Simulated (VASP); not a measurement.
Cd15S16 (a cell with a defect): single point with PBE

System: Cd15S16 (a cell with a defect).

```
CELL_PARAMETERS angstrom
8.32778 0.00000 0.00000
-4.16389 7.21207 0.00000
0.00000 0.00000 13.53501
ATOMIC_POSITIONS crystal
Cd 0.33085 0.16488 0.26062
Cd 0.16493 0.32985 0.00032
Cd 0.35531 0.17733 0.74467
Cd 0.16209 0.32434 0.50152
Cd 0.33262 0.66583 0.25269
Cd 0.16511 0.83418 0.00022
Cd 0.33259 0.66584 0.74971
Cd 0.16246 0.83680 0.50156
Cd 0.83369 0.16497 0.26033
Cd 0.66642 0.33279 0.00561
Cd 0.82216 0.17710 0.74485
Cd 0.83375 0.66789 0.26011
Cd 0.66863 0.83390 0.00026
Cd 0.82223 0.64445 0.74484
Cd 0.67227 0.83571 0.50178
S 0.33694 0.16799 0.44312
S 0.16538 0.33086 0.18603
S 0.33604 0.16758 0.93286
S 0.16587 0.33179 0.68863
S 0.33201 0.66542 0.43766
S 0.16548 0.83353 0.18592
S 0.33267 0.66578 0.93677
S 0.16597 0.83331 0.68867
S 0.83099 0.16681 0.44291
S 0.66628 0.33267 0.19055
S 0.83147 0.16735 0.93297
S 0.66684 0.33308 0.65854
S 0.83143 0.66394 0.44270
S 0.66757 0.83338 0.18596
S 0.83155 0.66334 0.93297
S 0.66670 0.83298 0.68878
```

```json
{"Program": "VASP 6.6.1", "Task": "single point", "Functional": "PBE", "Potentials or basis": "VASP PAW PBE potentials, release 64 (Cd, S)", "Cutoff": "400 eV", "k mesh": "1 × 1 × 1", "Occupations": "fermi-dirac, width 0.01 eV", "Spin": "collinear spin", "Fixed moment": "1 μB", "Dipole correction": "no", "Charge": "-1", "Further INCAR settings": "LREAL = Auto; ALGO = Normal; EDIFF = 1e-06; NBANDS = 163; NELECT = 277.0"}
```

```
Largest force                                         : 0.052 eV/Å
Net moment                                            : 1.00 μB per cell
Site moments                                          : Cd +0.00, +0.01 (each value once); S +0.13, +0.01, +0.02, +0.04, +0.00, +0.14 (each value once) μB
Valence electrons inside the program's atomic spheres : Cd 10.28, 10.29 (each value once); S 3.71, 3.75, 3.74, 3.70 (each value once)
```

Forces in eV/Å, atoms in the order of the input:
```
Cd  -0.003  0.000 -0.005
Cd   0.000 -0.003 -0.005
Cd   0.006  0.003  0.003
Cd   0.002  0.005 -0.007
Cd   0.000 -0.001 -0.017
Cd  -0.005  0.001 -0.005
Cd   0.000  0.000  0.005
Cd   0.005 -0.001 -0.005
Cd   0.004 -0.001 -0.007
Cd  -0.001  0.001  0.002
Cd  -0.006  0.003  0.002
Cd   0.001  0.003 -0.005
Cd   0.004  0.001 -0.006
Cd   0.000 -0.007  0.004
Cd  -0.005 -0.002 -0.004
S    0.040  0.021  0.016
S    0.000 -0.001  0.007
S   -0.003 -0.001 -0.004
S    0.000 -0.005  0.007
S   -0.001  0.000  0.015
S   -0.001  0.002  0.009
S    0.000  0.000 -0.002
S   -0.004  0.002  0.006
S   -0.039  0.020  0.015
S   -0.001  0.001  0.004
S    0.003 -0.001 -0.002
S   -0.001  0.002 -0.052
S    0.000 -0.045  0.017
S    0.000  0.001  0.008
S    0.000  0.002 -0.002
S    0.005  0.003  0.008
```

Wall time 15 min on 1 thread of Oxide Virtual Turin-like Processor (shared host), peak memory 0.72 GiB.

Caveat: the k points lie up to 0.87 Å⁻¹ apart, too coarse for converged energies, forces and pressures; the cell carries a net charge on a neutralising background, which shifts energy and pressure; the total moment is fixed, so each spin has its own Fermi level and the state may be an excited one.
